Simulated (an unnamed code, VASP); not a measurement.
# AgAu in VASP and in the unnamed code

```
Ag Au
1.0
     1.22938    0.70978    3.98998
    -1.22938    0.70978    3.98998
     0.00000   -1.41956    3.98998
Ag Au
1 1
Direct
  0.00000 0.00000 0.00000
  0.50000 0.50000 0.50000
```

Change from the starting cell: volume scaled by 0.6, LAPW.

Alike in both runs: task single point; functional LDA; k mesh 14 × 14 × 14; occupations fermi-dirac, width 0.05 eV; no spin polarisation.

|  | VASP | unnamed code |
| --- | --- | --- |
| version | VASP 6.6.1 | unnamed code |
| potentials or method | VASP PAW LDA potentials, release 64 (Ag, Au), cutoff 520 eV | all-electron LAPW, scalar-relativistic |

The unnamed code gave:

| Property | Result |
| --- | --- |
| pressure (GPa) | 249.6 |
| traceless stress, the component that is largest in VASP (GPa) | 2.65 |

Question: Which values does VASP return?

Answer: Pressure (GPa): 252.9; traceless stress, the component that is largest in VASP (GPa): 2.52.

LDA's correlation is that of Perdew and Zunger in VASP and of Perdew and Wang (1992) in the unnamed code. Both programs put the cell under a high pressure, so it lies far from rest at this level. The unnamed code ran all-electron here, and VASP with PAW potentials.

Spin-orbit coupling is off throughout. Noted on VASP's run: the cell as given lies far from equilibrium.

Time and hardware:

- unnamed code: 73 s of wall time on 1 thread of an Intel Xeon 6975P-C (Granite Rapids), started by `dft run input.yaml --threads 1 --pin off --max-ram 2048MiB --backend cpu --events-out ev --progress --plain --runs-dir out`.

Each run was timed once on a shared host, so it is rough. A time includes anything else that the run computed. The unnamed code was a development build. These times show the scale of the cost.
